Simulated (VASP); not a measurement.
A run of VASP 6.6.1:

The input INCAR:

```
  ALGO = Normal
  EDIFF = 1E-6
  ENCUT = 520
  ISIF = 2
  ISMEAR = -1
  LASPH = True
  LCHARG = True
  LELF = True
  LREAL = False
  LVHAR = True
  LWAVE = False
  NBANDS = 16
  NELM = 100
  PREC = Accurate
  SIGMA = 0.05
```

The input KPOINTS:

```
k-points
0
Gamma
  7 7 6
```

The input POSCAR:

```
Se
1.0
    4.4518335053      0.0000000000      0.0000000000
   -2.2259167526      3.8554009090      0.0000000000
    0.0000000000      0.0000000000      5.0507540772
Se
3
Direct
    0.7746000000      0.7746000000      0.0000000000
    0.0000000000      0.2254000000      0.6666666667
    0.2254000000      0.0000000000      0.3333333333
```

Potentials or basis: VASP PAW LDA potentials, release 64 (Se).

Launch:

```bash
$ cat potpaw_LDA.64/Se/POTCAR > POTCAR
$ mpirun -np 1 vasp_std > vasp.out
```

Hardware: 1 thread of Intel(R) Xeon(R) 6975P-C (Granite Rapids) (shared host).

How long does it take, and how much memory?

Wall time 17 s on 1 thread of Intel(R) Xeon(R) 6975P-C (Granite Rapids) (shared host), peak memory 0.19 GiB. Counts: scf iterations 11, k points 40.
